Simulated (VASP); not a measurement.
# Mg2NiSe3 (P-3m1) in VASP: relaxation of cell and atoms with PBE

Aim: the relaxation of cell and atoms of Mg2NiSe3 with PBE.

All numbers are computed with VASP 6.6.1; they aren't measurements. Logs are shortened: lines on timing, memory, paths and dates and some standing lists are left out, and cuts for length are marked.

## 1. The cell of the first run

Symmetry: P-3m1, No. 164, trigonal system. The conventional cell has a = 3.813 Å, b = 3.813 Å, c = 9.249 Å, α = 90.00°, β = 90.00°, γ = 120.00°. Within 3.9 Å of Mg (site symmetry 3m) lie 6 Se at 2.73 to 2.75 Å and 3 Ni at 3.74 Å and 9 Mg at 3.81 to 3.90 Å. Within 3.4 Å of Ni (site symmetry -3m) lie 6 Se at 2.59 Å. Within 3.6 Å of Se (site symmetry -3m) lie 6 Mg at 2.73 Å. Within 3.6 Å of Se (site symmetry 3m) lie 3 Ni at 2.59 Å and 3 Mg at 2.75 Å and 3 Se at 3.50 Å.

## 2. Relaxation of cell and atoms, PBE, collinear spin

The input, INCAR:

```
SYSTEM = Mg2NiSe3
PREC     = Accurate       ! precision mode
ENCUT    = 600            ! plane-wave cutoff, eV
EDIFF    = 1E-6           ! SCF threshold, eV
ISMEAR   = 0              ! smearing method
SIGMA    = 0.1            ! smearing width, eV
LREAL    = .FALSE.        ! projectors in reciprocal space
LASPH    = .TRUE.         ! aspherical terms in the spheres
NELM     = 150            ! most SCF steps
ALGO     = Normal         ! electronic algorithm
ISIF     = 3              ! what is computed and relaxed
LWAVE    = .FALSE.        ! write WAVECAR
LCHARG   = .FALSE.        ! write CHGCAR
ISPIN    = 2              ! spin polarisation
MAGMOM   = 0 0 1.36 0 0.19 0.19 ! initial moments
LORBIT   = 11             ! projections on sites
LMAXMIX  = 4              ! l up to which the mixer works
GGA      = PE             ! functional
IBRION   = 2              ! ionic algorithm
NSW      = 100            ! ionic steps
EDIFFG   = -0.01          ! ionic threshold
KPAR     = 4
```

The input, KPOINTS:

```
Automatic mesh
0
G
  12 12 4
  0 0 0
```

The input, POSCAR:

```
Mg2NiSe3
1.0
    3.8126445677      0.0000000000      0.0000000000
   -1.9063222838      3.3018470512      0.0000000000
    0.0000000000      0.0000000000      9.2493666552
Mg Ni Se
2 1 3
Direct
    0.3333333333      0.6666666667      0.6737216554
    0.6666666667      0.3333333333      0.3262783446
    0.0000000000      0.0000000000      0.0000000000
    0.0000000000      0.0000000000      0.5000000000
    0.3333333333      0.6666666667      0.1473694974
    0.6666666667      0.3333333333      0.8526305026
```

Potentials or basis: VASP PAW PBE potentials, release 64 (Mg, Ni, Se).

Run with:

```sh
cat potpaw_PBE.64/Mg/POTCAR potpaw_PBE.64/Ni/POTCAR potpaw_PBE.64/Se/POTCAR > POTCAR
mpirun -np 4 vasp_std > vasp.out
```

OUTCAR:

```text
SYSTEM = Mg2NiSe3
   PREC = Accurate
   ENCUT = 600
   EDIFF = 1E-6
   ISMEAR = 0
   LREAL = .FALSE.
   LASPH = .TRUE.
   NELM = 150
   ISIF = 3
   ISPIN = 2
   LORBIT = 11
   GGA = PE
   IBRION = 2
   NSW = 100
   EDIFFG = -0.01

 ion  position               nearest neighbor table
   1  0.333  0.667  0.674-   4 2.73   4 2.73   4 2.73   6 2.75   6 2.75   6 2.75
   2  0.667  0.333  0.326-   4 2.73   4 2.73   4 2.73   5 2.75   5 2.75   5 2.75
   3  0.000  0.000  0.000-   5 2.59   6 2.59   5 2.59   6 2.59   6 2.59   5 2.59
   4  0.000  0.000  0.500-   1 2.73   2 2.73   1 2.73   2 2.73   2 2.73   1 2.73
   5  0.333  0.667  0.147-   3 2.59   3 2.59   3 2.59   2 2.75   2 2.75   2 2.75
   6  0.667  0.333  0.853-   3 2.59   3 2.59   3 2.59   1 2.75   1 2.75   1 2.75

  LATTYP: Found a hexagonal cell.
 ALAT       =     3.8126445677
 C/A-ratio  =     2.4259713936

  Lattice vectors:

 A1 = (   3.8126445677,   0.0000000000,   0.0000000000)
 A2 = (  -1.9063222838,   3.3018470512,   0.0000000000)
 A3 = (   0.0000000000,   0.0000000000,   9.2493666552)

Analysis of symmetry for initial positions (statically):
=====================================================================
 Subroutine PRICEL returns:
 Original cell was already a primitive cell.

 Routine SETGRP: Setting up the symmetry group for a
 hexagonal supercell.

 Subroutine GETGRP returns: Found 12 space group operations
 (whereof 12 operations were pure point group operations)
 out of a pool of 24 trial point group operations.

The static configuration has the point symmetry D_3d.

Analysis of symmetry for dynamics (positions and initial velocities):
=====================================================================
 Subroutine PRICEL returns:
 Original cell was already a primitive cell.

 Routine SETGRP: Setting up the symmetry group for a
 hexagonal supercell.

 Subroutine GETGRP returns: Found 12 space group operations
 (whereof 12 operations were pure point group operations)
 out of a pool of 24 trial point group operations.

The dynamic configuration has the point symmetry D_3d.

Analysis of structural, dynamic, and magnetic symmetry:
=====================================================================
 Subroutine PRICEL returns:
 Original cell was already a primitive cell.

 Routine SETGRP: Setting up the symmetry group for a
 hexagonal supercell.

 Subroutine GETGRP returns: Found 12 space group operations
 (whereof 12 operations were pure point group operations)
 out of a pool of 24 trial point group operations.

The overall configuration has the point symmetry D_3d.

 Subroutine INISYM returns: Found 12 space group operations
 (whereof 12 operations are pure point group operations),
 and found     1 'primitive' translations

----------------------------------------------------------------------------------------

                                     Primitive cell

  volume of cell :     116.4381

  direct lattice vectors                    reciprocal lattice vectors
     3.812644568  0.000000000  0.000000000     0.262285136  0.151430394  0.000000000
    -1.906322284  3.301847051  0.000000000     0.000000000  0.302860788  0.000000000
     0.000000000  0.000000000  9.249366655     0.000000000  0.000000000  0.108115511

  length of vectors
     3.812644568  3.812644568  9.249366655     0.302860788  0.302860788  0.108115511

  position of ions in fractional coordinates (direct lattice)
     0.333333333  0.666666667  0.673721655
     0.666666667  0.333333333  0.326278345
     0.000000000  0.000000000  0.000000000
     0.000000000  0.000000000  0.500000000
     0.333333333  0.666666667  0.147369497
     0.666666667  0.333333333  0.852630503

  ion indices of the primitive-cell ions
   primitive index   ion index
                 1           1
                 2           2
                 3           3
                 4           4
                 5           5
                 6           6

----------------------------------------------------------------------------------------

 KPOINTS: Automatic mesh

Automatic generation of k-mesh.
 Grid dimensions read from file:
 generate k-points for:   12   12    4

 Generating k-lattice:

  Cartesian coordinates                     Fractional coordinates (reciprocal lattice)
     0.021857095  0.012619200  0.000000000     0.083333333  0.000000000  0.000000000
     0.000000000  0.025238399  0.000000000     0.000000000  0.083333333  0.000000000
     0.000000000  0.000000000  0.027028878     0.000000000  0.000000000  0.250000000

  Length of vectors
     0.025238399  0.025238399  0.027028878

  Shift w.r.t. Gamma in fractional coordinates (k-lattice)
     0.000000000  0.000000000  0.000000000

 Subroutine IBZKPT returns following result:
 ===========================================

 Found     69 irreducible k-points:

 Following reciprocal coordinates:
            Coordinates               Weight
  0.000000  0.000000  0.000000      1.000000
  0.083333  0.000000  0.000000      6.000000
  0.166667  0.000000  0.000000      6.000000
  0.250000  0.000000  0.000000      6.000000
  0.333333  0.000000  0.000000      6.000000
  0.416667  0.000000  0.000000      6.000000
[... 16 lines left out ...]
  0.166667  0.000000  0.250000      6.000000
  0.000000  0.166667  0.250000      6.000000
 [... further k-points ...]
   k-points           NKPTS =     69   k-points in BZ     NKDIM =     69   number of bands    NBANDS=     21
   number of dos      NEDOS =    301   number of ions     NIONS =      6
   total plane-waves  NPLWV =  72000
   dimension x,y,z NGX =    30 NGY =   30 NGZ =   80
   dimension x,y,z NGXF=    60 NGYF=   60 NGZF=  160
   ions per type =               2   1   3
   NGX,Y,Z   is equivalent  to a cutoff of  13.08, 13.08, 14.38 a.u.
   NGXF,Y,Z  is equivalent  to a cutoff of  26.16, 26.16, 28.76 a.u.
 SYSTEM =  Mg2NiSe3
   PREC   = accura    normal or accurate (medium, high low for compatibility)
   ISTART =      0    job   : 0-new  1-cont  2-samecut
   ICHARG =      2    charge: 1-file 2-atom 10-const
   ISPIN  =      2    spin polarized calculation?
   LNONCOLLINEAR =      F non collinear calculations
   LSORBIT =      F    spin-orbit coupling
   LASPH  =      T    aspherical Exc in radial PAW
   ENCUT  =  600.0 eV  44.10 Ry    6.64 a.u.   7.61  7.61 18.47*2*pi/ulx,y,z
   NELM   =    150;   NELMIN=  2; NELMDL= -5     # of ELM steps
   EDIFF  = 0.1E-05   stopping-criterion for ELM
   LREAL  =      F    real-space projection
   EDIFFG = -.1E-01   stopping-criterion for IOM
   NSW    =    100    number of steps for IOM
   IBRION =      2    ionic relax: 0-MD 1-quasi-New 2-CG
   NFREE  =      1    steps in history (QN), initial steepest desc. (CG)
   ISIF   =      3    stress and relaxation
   ISYM   =      2    0-nonsym 1-usesym 2-fastsym
   POTIM  = 0.5000    time-step for ionic-motion
   TEBEG  =    0.0;   TEEND  =   0.0 temperature during run
   PSTRESS=    0.0 pullay stress
   NELECT =      32.0000    total number of electrons
   NUPDOWN=      -1.0000    fix difference up-down
   EMIN   =  10.00;   EMAX   =-10.00  energy-range for DOS
   EFERMI =   0.00;   METHOD = LEGACY
   ISMEAR =     0;   SIGMA  =   0.10  broadening in eV -4-tet -1-fermi 0-gaus
   EFERMI_NEDOS =   21; number of points for ismear=-14 and -15
   IALGO  =     38    algorithm
   IMIX   =      4    mixing-type and parameters
     AMIX     =   0.40;   BMIX     =  1.00
     AMIX_MAG =   1.60;   BMIX_MAG =  1.00
  volume/ion in A,a.u.               =      19.41       130.96
  Fermi-wavevector in a.u.,A,eV,Ry     =   1.064371  2.011370 15.413847  1.132886
  Thomas-Fermi vector in A             =   2.199887
   LORBIT       =     11    0 simple, 1 ext, 2 COOP (PROOUT), +10 PAW based schemes
   GGA     = PE    functional components
   LHFCALC =     F    Hartree Fock is set to
   AEXX    =    0.0000 exact exchange contribution
   IVDW    =     0    specifies the selected vdW correction
   LEPSILON=     F    determine dielectric tensor
   LRPA    =     F    only Hartree local field effects (RPA)
 conjugate gradient relaxation of ions
 spin polarized calculation
 Gauss-broadening in eV      SIGMA  =   0.10
  energy-cutoff  :      600.00
  volume of cell :      116.44
 maximum number of plane-waves:      3920
   NGX = 15   NGY = 15   NGZ = 37

--------------------------------------- Ionic step        1  -------------------------------------------

 number of electron      31.9999991 magnetization       1.8996044

 Free energy of the ion-electron system (eV)
  ---------------------------------------------------
  ext. energy  EPLUGINS =         0.00000000
  ---------------------------------------------------
  free energy    TOTEN  =       -23.65016132 eV

  energy without entropy =      -23.64393823  energy(sigma->0) =      -23.64704977

------------------------ aborting loop because EDIFF is reached ----------------------------------------

  FORCE on cell =-STRESS in cart. coord.  units (eV):
  Direction    XX          YY          ZZ          XY          YZ          ZX
  --------------------------------------------------------------------------------------
  -------------------------------------------------------------------------------------
  Total       -0.1235877     -0.1235877     -0.0262756     -0.0000000      0.0000000     -0.0000000
  in kB       -1.7005541     -1.7005541     -0.3615490     -0.0000000      0.0000000     -0.0000000
  external PRESSURE =      -1.2542190 kB  Pullay stress =       0.0000000 kB
[... 105 lines left out ...]
  energy  without entropy=      -23.6439714791  energy(sigma->0) =      -23.64712946

--------------------------------------- Ionic step        4  -------------------------------------------

 number of electron      31.9999991 magnetization       1.8970001

 Free energy of the ion-electron system (eV)
  ---------------------------------------------------
  ext. energy  EPLUGINS =         0.00000000
  ---------------------------------------------------
  free energy    TOTEN  =       -23.65027720 eV

  energy without entropy =      -23.64398593  energy(sigma->0) =      -23.64713157

 E-fermi :   4.4816     XC(G=0):  -9.8940

 val. band max:        4.4613502014   @ k =   0.3333   0.2500   0.5000
 cond. band min:       4.4906372979   @ k =   0.2500   0.2500   0.2500
 fundamental gap:      0.0292870965
 Fermi energy:         4.4815859763

 spin component 1

 k-point     1 :       0.0000    0.0000    0.0000
  band No.  band energies     occupation
      1      -9.5403      1.00000
      2      -8.7035      1.00000
      3      -8.4704      1.00000
      4      -0.6346      1.00000
      5      -0.3912      1.00000
      6       0.7570      1.00000
[... 565 lines left out ...]
     20       9.2953      0.00000
     21       9.7586      0.00000

 [... further k-points ...]

 spin component 2

 k-point     1 :       0.0000    0.0000    0.0000
  band No.  band energies     occupation
      1      -9.3739      1.00000
      2      -8.6376      1.00000
      3      -8.2536      1.00000
      4      -0.4301      1.00000
      5      -0.2952      1.00000
      6       1.8219      1.00000
[... 600 lines left out ...]
  FREE ENERGIE OF THE ION-ELECTRON SYSTEM (eV)
  ---------------------------------------------------
  free  energy   TOTEN  =       -23.6502771994 eV

  energy  without entropy=      -23.6439859322  energy(sigma->0) =      -23.64713157

 reached required accuracy - stopping structural energy minimisation

 total charge

# of ion       s       p       d       tot
------------------------------------------
    1        0.146   0.119   0.033   0.298
    2        0.146   0.119   0.033   0.298
    3        0.337   0.324   8.271   8.932
    4        1.436   2.499   0.013   3.948
    5        1.447   2.399   0.030   3.875
    6        1.447   2.399   0.030   3.875
--------------------------------------------------
tot          4.959   7.858   8.409  21.226

 magnetization (x)

# of ion       s       p       d       tot
------------------------------------------
    1        0.006   0.008   0.002   0.016
    2        0.006   0.008   0.002   0.016
    3       -0.001  -0.000   1.189   1.188
    4        0.002   0.030   0.001   0.033
    5        0.017   0.154   0.005   0.175
    6        0.017   0.154   0.005   0.175
--------------------------------------------------
tot          0.048   0.352   1.204   1.604
```

It took 3.7 min on 4 MPI ranks of Intel Xeon 6975P-C (Granite Rapids), shared host; peak memory 0.56 GiB.

What came out:

```yaml
Free_energy: -23.6503 eV
Relaxed_volume: 19.38 Å³/atom
Relaxed_cell: a = 3.810 Å, b = 3.810 Å, c = 9.248 Å, α = 90.00°, β = 90.00°, γ = 120.00°
Space_group_after_relaxing_to_0.1_Å: P-3m1 (No. 164)
Energy_gained_by_relaxing: 0.0 meV/atom
Ionic_steps: 4
Pressure_after_relaxing: 0.0 GPa
Largest_force_after_relaxing: 0.005 eV/Å
Net_moment: 1.90 μB per cell
Site_moments: Mg +0.02; Ni +1.19; Se +0.03, +0.17 (each value once) μB
Valence_electrons_inside_the_program's_atomic_spheres: Mg 0.30; Ni 8.93; Se 3.95, 3.88 (each value once)
```

Forces in eV/Å, atoms in the order of the input:
```
Mg   0.000  0.000 -0.005
Mg   0.000  0.000  0.005
Ni   0.000  0.000  0.000
Se   0.000  0.000  0.000
Se   0.000  0.000  0.005
Se   0.000  0.000 -0.005
```

The path:
```
step  energy change (eV)  largest force (eV/Å)  pressure (GPa)  volume (Å³)
   1              0.0000                0.0062           -0.13       116.44
   2             -0.0001                0.0050            0.03       116.18
   3             -0.0001                0.0051            0.08       116.20
   4             -0.0001                0.0049           -0.02       116.26
```

Final structure:
```
Mg Ni Se
1.0
     3.80998    0.00000    0.00000
    -1.90499    3.29954    0.00000
     0.00000    0.00000    9.24799
Mg Ni Se
2 1 3
Direct
  0.33333 0.66667 0.67370
  0.66667 0.33333 0.32630
  0.00000 0.00000 0.00000
  0.00000 0.00000 0.50000
  0.33333 0.66667 0.14739
  0.66667 0.33333 0.85261
```

Caveat: a cell with one magnetic atom can't hold antiferromagnetic order, which such compounds often take. With open d or f shells a metallic result of PBE can be an artefact of self-interaction; +U or a hybrid may open a gap.
